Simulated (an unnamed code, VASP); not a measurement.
**One calculation of SiPb2C13, two programs**

The input INCAR:

```
SYSTEM = SiPb2C13
PREC = Accurate
ENCUT = 600
EDIFF = 1E-6
ISMEAR = 0
SIGMA = 0.1
LREAL = Auto
LASPH = .TRUE.
NELM = 80
ALGO = Normal
ISIF = 3
LWAVE = .FALSE.
LCHARG = .FALSE.
GGA = PE
IBRION = 2
NSW = 70
EDIFFG = -0.04
ISYM = 0
```

KPOINTS

```
regular mesh
0
G
  3 3 3
  0 0 0
```

Contents of POSCAR:

```
SiPb2C13
1.0
   -4.1760899600      4.1760899600      0.0000000000
   -4.1760899600      0.0000000000      4.1760899600
    0.0000000000      4.1760899600      4.1760899600
C Si Pb
13 1 2
Direct
    0.5010502455      0.0015603492      0.9977405745
    0.0001403762      0.4916279010      0.0051181210
    0.0043743967      0.9976686287      0.4980517447
    0.4907947394      0.5055459422      0.0052922633
    0.5005138803      0.0064961645      0.4929676299
    0.5002030489      0.4986240286      0.4985626971
    0.8699537854      0.8806562775      0.3723846460
    0.3742752787      0.8739561591      0.3770575623
    0.8800493541      0.8758023866      0.8679525882
    0.3700490725      0.3707555551      0.3804158209
    0.3742714417      0.8762592378      0.8695993159
    0.8784407073      0.3777540268      0.8748016849
    0.3786575041      0.3747197085      0.8740121013
    0.8724646325      0.3830980818      0.3715016103
    0.9942265016      0.0035624613      0.0033843379
    0.0007507900      0.4959080858      0.5007475577
```

Input for the unnamed code:

```yaml
crystal:
  lattice:
    - [-4.17608996, 4.17608996, 0.0]
    - [-4.17608996, 0.0, 4.17608996]
    - [0.0, 4.17608996, 4.17608996]
  atoms:
    - { symbol: C, position: [0.5010502455, 0.0015603492, 0.9977405745] }
    - { symbol: C, position: [0.0001403762, 0.491627901, 0.005118121] }
    - { symbol: C, position: [0.0043743967, 0.9976686287, 0.4980517447] }
    - { symbol: C, position: [0.4907947394, 0.5055459422, 0.0052922633] }
    - { symbol: C, position: [0.5005138803, 0.0064961645, 0.4929676299] }
    - { symbol: C, position: [0.5002030489, 0.4986240286, 0.4985626971] }
    - { symbol: C, position: [0.8699537854, 0.8806562775, 0.372384646] }
    - { symbol: C, position: [0.3742752787, 0.8739561591, 0.3770575623] }
    - { symbol: C, position: [0.8800493541, 0.8758023866, 0.8679525882] }
    - { symbol: C, position: [0.3700490725, 0.3707555551, 0.3804158209] }
    - { symbol: C, position: [0.3742714417, 0.8762592378, 0.8695993159] }
    - { symbol: C, position: [0.8784407073, 0.3777540268, 0.8748016849] }
    - { symbol: C, position: [0.3786575041, 0.3747197085, 0.8740121013] }
    - { symbol: Si, position: [0.8724646325, 0.3830980818, 0.3715016103] }
    - { symbol: Pb, position: [0.9942265016, 0.0035624613, 0.0033843379] }
    - { symbol: Pb, position: [0.00075079, 0.4959080858, 0.5007475577] }
  symmetry: { detect: false }
basis:
  ecutwfc: 420
kpoints:
  mp_grid: { grid: [3, 3, 3], shift: [0.0, 0.0, 0.0] }
hamiltonian:
  xc: pbe
scf:
  occupations: { method: gaussian, width: 0.1 }
  lower_state_search: "off"
output:
  forces: true
  stress: true
  eigenvalues: true
relax:
  adjacent_minimum: "off"
  f_tol: 0.04
  max_steps: 50
  cell: { stress_tol: 0.3 }
```

Alike in both runs: task relaxation of cell and atoms; functional PBE; k mesh 3 × 3 × 3; occupations gaussian, width 0.1 eV; no spin polarisation.

|  | VASP | unnamed code |
| --- | --- | --- |
| version | VASP 6.6.1 | unnamed code |
| potentials or method | VASP PAW PBE potentials, release 64 (C, Si, Pb_d), cutoff 600 eV | scalar-relativistic, plane waves, PAW |
| valence electrons in the cell | 84 | 84 |

|  | VASP | unnamed code | unnamed code less VASP |
| --- | --- | --- | --- |
| gap on the k mesh at the Fermi level, each at its own relaxed structure (eV) | none | none | - |
| relaxed volume (Å³/atom) | 11.36 | 11.72 | +0.358 |
| relaxed length of the cell vector where the two differ most in proportion (Å) | 8.193 | 9.068 | +0.8751 |

A gap of «none» marks a metal or a gap that the smearing closes. One of these differences is far larger than is usual between the two programs; its cause wasn't traced.

The k mesh is coarse, so the values compare programs but aren't converged. Neither program's run includes spin-orbit coupling. Noted on VASP's run: the volume moved by over 15 %.

Cost of the runs:

- unnamed code: 112 s of wall time on 4 threads of an Intel Xeon 6975P-C (Granite Rapids), started by `dft run input.yaml --threads 4 --pin off --max-ram 9216MiB --backend cpu --events-out ev --progress --plain --runs-dir out`.

Each run was timed once on a host shared with other jobs, which can slow it. The unnamed code's time covers its whole relaxation, of 45 steps. The unnamed code was a development build.
